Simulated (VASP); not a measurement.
The system is Si6C.

```xyz
7
Lattice="0.0000 3.6997 3.6997 3.6997 0.0000 3.6997 3.6997 3.6997 0.0000" Properties=species:S:1:pos:R:3 pbc="T T T"
Si    3.1940    1.8499    1.8499
Si    0.5057    1.8499    1.8499
Si    1.8499    3.1940    1.8499
Si    1.8499    0.5057    1.8499
Si    1.8499    1.8499    3.1940
Si    1.8499    1.8499    0.5057
C     3.6997    3.6997    3.6997
```

The cell was generated, and may not be a known phase.

| Property | Result |
| --- | --- |
| Program | VASP 6.6.1 |
| Task | relaxation of cell and atoms |
| Functional | PBE |
| Potentials or basis | VASP PAW PBE potentials, release 64 (Si, C) |
| Cutoff | 600 eV |
| k mesh | 4 × 4 × 4 |
| Occupations | gaussian, width 0.2 eV |
| Spin | no spin polarisation |

At the start: pressure 96.5 GPa; volume 14.47 Å³/atom.

How do energy, volume and symmetry change on relaxing?

Over 17 steps the energy falls by 3336.9 meV/atom and the volume is 14.13 Å³/atom (-2.3 %); space group F-43m (No. 216, to 0.1 Å) before, Fm-3m (No. 225, to 0.1 Å).

The path:
```tsv
step	energy change (eV)	largest force (eV/Å)	pressure (GPa)	volume (Å³)
1	0.0000	24.2958	96.52	101.28
2	-15.0698	1.3509	0.46	290.31
3	-15.3243	0.8557	-0.53	281.90
4	-15.4923	0.5045	-1.31	275.07
5	-16.2329	0.8243	-6.50	225.85
6	-19.3090	0.2254	-14.96	155.34
7	-21.8813	0.3130	-12.45	126.39
8	-21.9275	2.0122	-2.65	113.37
9	-22.1428	0.8580	-9.10	120.24
10	-22.1520	1.0782	-7.84	118.56
11	-22.1528	1.0275	-8.13	118.92
12	-22.9052	1.0388	-4.74	107.76
13	-23.2727	0.5601	4.02	95.16
14	-23.2776	0.6555	2.65	96.51
15	-23.3519	0.1509	0.99	97.76
16	-23.3541	0.0367	1.16	97.58
17	-23.3584	0.0183	-0.14	98.93
```

Final structure:
```
Si C
1.0
     0.00000    3.67084    3.67084
     3.67084    0.00000    3.67084
     3.67084    3.67084    0.00000
Si C
6 1
Direct
  0.00014 0.49986 0.49986
  0.49986 0.00014 0.00014
  0.49986 0.00014 0.49986
  0.00014 0.49986 0.00014
  0.49986 0.49986 0.00014
  0.00014 0.00014 0.49986
  0.50000 0.50000 0.50000
```

Caveat: the k points lie up to 0.37 Å⁻¹ apart in the final cell.

Cost: the PBE cell relaxation behind this (7 atoms in its input) took 8 min of wall time on one MPI rank of Intel Xeon (Emerald Rapids). Command: `mpirun -np 1 vasp_std > vasp.out`. The host was shared with other jobs, which can slow a run.
